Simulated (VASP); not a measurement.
# Y (R-3m) in VASP: single point with LDA

Aim: the single point of Y with LDA.

Everything below comes from runs of VASP 6.6.1. Logs are shortened: lines on timing, memory, paths and dates and some standing lists are left out, and cuts for length are marked.

## 1. The cell of the first run

It takes space group R-3m (No. 166, trigonal). Conventional cell: a = 3.587 Å, b = 3.587 Å, c = 18.395 Å, α = 90.00°, β = 90.00°, γ = 120.00°. Y (site symmetry -3m) has 6 Y at 3.59 Å within 4.7 Å.

## 2. Single point, LDA

File INCAR:

```
ALGO = Normal
EDIFF = 1E-6
ENCUT = 500
GGA_COMPAT = F
ISIF = 2
ISMEAR = -1
LASPH = T
LCHARG = F
LREAL = F
LWAVE = F
NBANDS = 12
NELM = 120
PREC = Accurate
SIGMA = 0.15
```

File KPOINTS:

```
k-points
0
Gamma
  8 8 8
```

File POSCAR:

```
Y
1.0
    1.7932740000      1.0353470000      6.1318140000
   -1.7932740000      1.0353470000      6.1318140000
    0.0000000000     -2.0706940000      6.1318140000
Y
1
Direct
    0.5000000000      0.5000000000      0.5000000000
```

Potentials or basis: VASP PAW LDA potentials, release 64 (Y_sv).

Command:

```sh
> cat potpaw_LDA.64/Y_sv/POTCAR > POTCAR
> mpirun -np 1 vasp_std > vasp.out
```

OUTCAR:

```text
EDIFF = 1E-6
   ENCUT = 500
   ISIF = 2
   ISMEAR = -1
   LASPH = T
   LREAL = F
   NELM = 120
   PREC = Accurate

 ion  position               nearest neighbor table
   1  0.500  0.500  0.500-

  LATTYP: Found a trigonal (rhomboedric) cell.
 ALAT       =     6.4720103507
 COS(alpha) =     0.8464517423

  Lattice vectors:

 A1 = (   1.7932740000,   1.0353470000,   6.1318140000)
 A2 = (  -1.7932740000,   1.0353470000,   6.1318140000)
 A3 = (   0.0000000000,  -2.0706940000,   6.1318140000)

Analysis of symmetry for initial positions (statically):
=====================================================================
 Subroutine PRICEL returns:
 Original cell was already a primitive cell.

 Routine SETGRP: Setting up the symmetry group for a
 trigonal (rhombohedral) supercell.

 Subroutine GETGRP returns: Found 12 space group operations
 (whereof 12 operations were pure point group operations)
 out of a pool of 12 trial point group operations.

The static configuration has the point symmetry D_3d.

Analysis of symmetry for dynamics (positions and initial velocities):
=====================================================================
 Subroutine PRICEL returns:
 Original cell was already a primitive cell.

 Routine SETGRP: Setting up the symmetry group for a
 trigonal (rhombohedral) supercell.

 Subroutine GETGRP returns: Found 12 space group operations
 (whereof 12 operations were pure point group operations)
 out of a pool of 12 trial point group operations.

The dynamic configuration has the point symmetry D_3d.

 Subroutine INISYM returns: Found 12 space group operations
 (whereof 12 operations are pure point group operations),
 and found     1 'primitive' translations

----------------------------------------------------------------------------------------

                                     Primitive cell

  volume of cell :      68.3082

  direct lattice vectors                    reciprocal lattice vectors
     1.793274000  1.035347000  6.131814000     0.278819634  0.160976626  0.054361292
    -1.793274000  1.035347000  6.131814000    -0.278819634  0.160976626  0.054361292
     0.000000000 -2.070694000  6.131814000     0.000000000 -0.321953252  0.054361292

  length of vectors
     6.472010351  6.472010351  6.472010242     0.326510356  0.326510356  0.326510408

  position of ions in fractional coordinates (direct lattice)
     0.500000000  0.500000000  0.500000000

  ion indices of the primitive-cell ions
   primitive index   ion index
                 1           1

----------------------------------------------------------------------------------------

 KPOINTS: k-points

Automatic generation of k-mesh.
 Grid dimensions read from file:
 generate k-points for:    8    8    8

 Generating k-lattice:

  Cartesian coordinates                     Fractional coordinates (reciprocal lattice)
     0.034852454  0.020122078  0.006795162     0.125000000  0.000000000  0.000000000
    -0.034852454  0.020122078  0.006795162     0.000000000  0.125000000  0.000000000
     0.000000000 -0.040244156  0.006795162     0.000000000  0.000000000  0.125000000

  Length of vectors
     0.040813794  0.040813794  0.040813801

  Shift w.r.t. Gamma in fractional coordinates (k-lattice)
     0.000000000  0.000000000  0.000000000

 Subroutine IBZKPT returns following result:
 ===========================================

 Found     65 irreducible k-points:

 Following reciprocal coordinates:
            Coordinates               Weight
  0.000000  0.000000  0.000000      1.000000
  0.125000 -0.000000  0.000000      6.000000
  0.250000 -0.000000  0.000000      6.000000
  0.375000  0.000000  0.000000      6.000000
  0.500000 -0.000000  0.000000      3.000000
  0.125000  0.125000  0.000000      6.000000
[... 16 lines left out ...]
  0.250000  0.125000  0.125000      6.000000
  0.375000  0.125000  0.125000      6.000000
 [... further k-points ...]
   k-points           NKPTS =     65   k-points in BZ     NKDIM =     65   number of bands    NBANDS=     12
   number of dos      NEDOS =    301   number of ions     NIONS =      1
   total plane-waves  NPLWV = 110592
   dimension x,y,z NGX =    48 NGY =   48 NGZ =   48
   dimension x,y,z NGXF=    96 NGYF=   96 NGZF=   96
   ions per type =               1
   NGX,Y,Z   is equivalent  to a cutoff of  12.33, 12.33, 12.33 a.u.
   NGXF,Y,Z  is equivalent  to a cutoff of  24.66, 24.66, 24.66 a.u.
 SYSTEM =  unknown system
   PREC   = accura    normal or accurate (medium, high low for compatibility)
   ISTART =      0    job   : 0-new  1-cont  2-samecut
   ICHARG =      2    charge: 1-file 2-atom 10-const
   ISPIN  =      1    spin polarized calculation?
   LNONCOLLINEAR =      F non collinear calculations
   LSORBIT =      F    spin-orbit coupling
   LASPH  =      T    aspherical Exc in radial PAW
   ENCUT  =  500.0 eV  36.75 Ry    6.06 a.u.  11.80 11.80 11.80*2*pi/ulx,y,z
   NELM   =    120;   NELMIN=  2; NELMDL= -5     # of ELM steps
   EDIFF  = 0.1E-05   stopping-criterion for ELM
   LREAL  =      F    real-space projection
   EDIFFG = 0.1E-04   stopping-criterion for IOM
   NSW    =      0    number of steps for IOM
   IBRION =     -1    ionic relax: 0-MD 1-quasi-New 2-CG
   NFREE  =      0    steps in history (QN), initial steepest desc. (CG)
   ISIF   =      2    stress and relaxation
   ISYM   =      2    0-nonsym 1-usesym 2-fastsym
   POTIM  = 0.5000    time-step for ionic-motion
   TEBEG  =    0.0;   TEEND  =   0.0 temperature during run
   PSTRESS=    0.0 pullay stress
   NELECT =      11.0000    total number of electrons
   NUPDOWN=      -1.0000    fix difference up-down
   EMIN   =  10.00;   EMAX   =-10.00  energy-range for DOS
   EFERMI =   0.00;   METHOD = LEGACY
   ISMEAR =    -1;   SIGMA  =   0.15  broadening in eV -4-tet -1-fermi 0-gaus
   EFERMI_NEDOS =   21; number of points for ismear=-14 and -15
   IALGO  =     38    algorithm
   IMIX   =      4    mixing-type and parameters
     AMIX     =   0.40;   BMIX     =  1.00
     AMIX_MAG =   1.60;   BMIX_MAG =  1.00
  volume/ion in A,a.u.               =      68.31       460.97
  Fermi-wavevector in a.u.,A,eV,Ry     =   0.890666  1.683114 10.793306  0.793286
  Thomas-Fermi vector in A             =   2.012386
   LORBIT       =      0    0 simple, 1 ext, 2 COOP (PROOUT), +10 PAW based schemes
   GGA     = CA    functional components
   LHFCALC =     F    Hartree Fock is set to
   AEXX    =    0.0000 exact exchange contribution
   IVDW    =     0    specifies the selected vdW correction
   LEPSILON=     F    determine dielectric tensor
   LRPA    =     F    only Hartree local field effects (RPA)
 non-spin polarized calculation
  energy-cutoff  :      500.00
  volume of cell :       68.31
 maximum number of plane-waves:      1762
   NGX = 23   NGY = 23   NGZ = 23

 number of electron      11.0000000 magnetization

 Free energy of the ion-electron system (eV)
  ---------------------------------------------------
  ext. energy  EPLUGINS =         0.00000000
  ---------------------------------------------------
  free energy    TOTEN  =        -5.37599726 eV

  energy without entropy =       -5.12734176  energy(sigma->0) =       -5.25166951

 E-fermi :  -0.1395     XC(G=0):  -6.6678

 val. band max:       -0.1404116502   @ k =   0.5000   0.2500   0.1250
 cond. band min:      -0.1384409491   @ k =   0.5000   0.2500   0.0000
 fundamental gap:      0.0019707011
 Fermi energy:        -0.1394545636

 k-point     1 :       0.0000    0.0000    0.0000
  band No.  band energies     occupation
      1     -43.4975      2.00000
      2     -23.7220      2.00000
      3     -23.2738      2.00000
      4     -23.2738      2.00000
      5      -3.7121      2.00000
      6      -0.3014      1.49273
      7       1.2554      0.00018
      8       1.3744      0.00008
      9       1.3744      0.00008
     10       3.1251      0.00000
     11       3.1251      0.00000
     12       5.0939      0.00000

 k-point     2 :       0.1250   -0.0000    0.0000
  band No.  band energies     occupation
      1     -43.4914      2.00000
      2     -23.7135      2.00000
      3     -23.3365      2.00000
      4     -23.2883      2.00000
      5      -3.3593      2.00000
      6      -0.0994      0.86724
      7       0.9282      0.00162
      8       1.0256      0.00085
      9       1.6856      0.00001
     10       3.0156      0.00000
     11       3.4824      0.00000
     12       5.2241      0.00000

 k-point     3 :       0.2500   -0.0000    0.0000
  band No.  band energies     occupation
      1     -43.4766      2.00000
      2     -23.6931      2.00000
      3     -23.4849      2.00000
      4     -23.3230      2.00000
      5      -2.4431      2.00000
      6       0.1371      0.27328
      7       0.3931      0.05582
      8       0.7831      0.00426
      9       2.5644      0.00000
     10       2.7691      0.00000
     11       3.9949      0.00000
     12       5.6932      0.00000

 k-point     4 :       0.3750    0.0000    0.0000
  band No.  band energies     occupation
      1     -43.4618      2.00000
      2     -23.6725      2.00000
      3     -23.6290      2.00000
      4     -23.3575      2.00000
      5      -1.5853      1.99987
      6      -0.0960      0.85632
      7       0.3263      0.08578
      8       1.4039      0.00007
      9       2.5434      0.00000
     10       3.7771      0.00000
     11       4.2725      0.00000
     12       6.3884      0.00000

 k-point     5 :       0.5000   -0.0000    0.0000
  band No.  band energies     occupation
      1     -43.4557      2.00000
      2     -23.6875      2.00000
      3     -23.6640      2.00000
      4     -23.3716      2.00000
      5      -1.4253      1.99962
      6      -0.2197      1.26132
      7       1.0725      0.00062
      8       1.3775      0.00008
      9       2.4550      0.00000
     10       4.4136      0.00000
     11       4.5156      0.00000
     12       5.7748      0.00000

 k-point     6 :       0.1250    0.1250    0.0000
  band No.  band energies     occupation
      1     -43.4914      2.00000
      2     -23.7135      2.00000
      3     -23.3365      2.00000
      4     -23.2883      2.00000
      5      -3.3503      2.00000
      6      -0.1146      0.91749
      7       0.9208      0.00170
      8       1.0267      0.00084
      9       1.6851      0.00001
     10       3.0201      0.00000
     11       3.4233      0.00000
     12       5.3316      0.00000

 k-point     7 :       0.2500    0.1250    0.0000
  band No.  band energies     occupation
      1     -43.4810      2.00000
      2     -23.6991      2.00000
      3     -23.4349      2.00000
      4     -23.3200      2.00000
      5      -2.6881      2.00000
      6       0.1312      0.28261
      7       0.5298      0.02283
      8       0.6863      0.00810
      9       2.3337      0.00000
     10       2.7379      0.00000
     11       3.7601      0.00000
     12       5.8255      0.00000

 k-point     8 :       0.3750    0.1250    0.0000
  band No.  band energies     occupation
      1     -43.4662      2.00000
      2     -23.6786      2.00000
      3     -23.5656      2.00000
      4     -23.3701      2.00000
      5      -1.6366      1.99991
      6      -0.0078      0.58735
      7       0.1531      0.24908
      8       1.0939      0.00054
      9       2.2890      0.00000
     10       3.4664      0.00000
     11       4.1671      0.00000
     12       6.6492      0.00000
[... 166 lines left out ...]
 k-point    20 :      -0.3750    0.3750    0.0000
  band No.  band energies     occupation
      1     -43.4513      2.00000
      2     -23.6580      2.00000
      3     -23.6135      2.00000
      4     -23.5026      2.00000
      5      -0.3272      1.55513
      6       0.1893      0.20097
      7       0.4303      0.04382
      8       1.0959      0.00053
      9       1.7307      0.00001
     10       4.6878      0.00000
     11       4.9998      0.00000
     12       5.9169      0.00000

 k-point    21 :       0.5000    0.5000    0.0000
  band No.  band energies     occupation
      1     -43.4557      2.00000
      2     -23.6875      2.00000
      3     -23.6641      2.00000
      4     -23.3717      2.00000
      5      -1.4054      1.99957
      6      -0.3251      1.55024
      7       1.2255      0.00022
      8       1.6200      0.00002
      9       2.4875      0.00000
     10       3.6348      0.00000
     11       4.5157      0.00000
     12       5.8883      0.00000

 k-point    22 :       0.1250    0.1250    0.1250
  band No.  band energies     occupation
      1     -43.4975      2.00000
      2     -23.7220      2.00000
      3     -23.2738      2.00000
      4     -23.2737      2.00000
      5      -3.6868      2.00000
      6      -0.3234      1.54635
      7       1.1479      0.00037
      8       1.3742      0.00008
      9       1.3742      0.00008
     10       3.1261      0.00000
     11       3.1261      0.00000
     12       5.3036      0.00000

 k-point    23 :       0.2500    0.1250    0.1250
  band No.  band energies     occupation
      1     -43.4914      2.00000
      2     -23.7136      2.00000
      3     -23.3365      2.00000
      4     -23.2883      2.00000
      5      -3.3163      2.00000
      6      -0.1730      1.11134
      7       0.8980      0.00198
      8       1.0274      0.00084
      9       1.6856      0.00001
     10       3.0145      0.00000
     11       3.2712      0.00000
     12       5.6993      0.00000

 k-point    24 :       0.3750    0.1250    0.1250
  band No.  band energies     occupation
      1     -43.4766      2.00000
      2     -23.6932      2.00000
      3     -23.4849      2.00000
      4     -23.3230      2.00000
      5      -2.3822      2.00000
      6      -0.0477      0.70324
      7       0.4138      0.04881
      8       0.9391      0.00151
      9       2.5644      0.00000
     10       2.7682      0.00000
     11       3.4661      0.00000
     12       6.4986      0.00000

 [... further k-points ...]
[... 5 lines left out ...]
  --------------------------------------------------------------------------------------
  -------------------------------------------------------------------------------------
  Total       -1.4727824     -1.4727818     -0.9124271     -0.0000000      0.0000000     -0.0000000
  in kB      -34.5442973    -34.5442822    -21.4010940     -0.0000000      0.0000000     -0.0000000
  external PRESSURE =     -30.1632245 kB  Pullay stress =       0.0000000 kB

 VOLUME and BASIS-vectors are now :
 -----------------------------------------------------------------------------
  energy-cutoff  :      500.00
  volume of cell :       68.31
      direct lattice vectors                 reciprocal lattice vectors
     1.793274000  1.035347000  6.131814000     0.278819634  0.160976626  0.054361292
    -1.793274000  1.035347000  6.131814000    -0.278819634  0.160976626  0.054361292
     0.000000000 -2.070694000  6.131814000     0.000000000 -0.321953252  0.054361292

 POSITION                                       TOTAL-FORCE (eV/Angst)
 -----------------------------------------------------------------------------------
      0.00000      0.00000      9.19772         0.000000      0.000000      0.000000
 -----------------------------------------------------------------------------------
    total drift:                                0.000000      0.000000     -0.000000

  FREE ENERGIE OF THE ION-ELECTRON SYSTEM (eV)
  ---------------------------------------------------
  free  energy   TOTEN  =        -5.3759972618 eV

  energy  without entropy=       -5.1273417627  energy(sigma->0) =       -5.25166951
```

Wall time 3.4 min (1 thread of Intel Xeon 8481C, shared host); peak memory 0.3 GiB.

What came out:

```
Free energy            : -5.3760 eV
Pressure               : -3.0 GPa
Band gap on the k mesh : zero (an odd number of electrons rules out a gap without spin polarisation)
```

Stress tensor (GPa, compression positive):
```
-3.45  0.00  0.00
 0.00 -3.45  0.00
 0.00  0.00 -2.14
```

Caveat: the cell stands under tension.
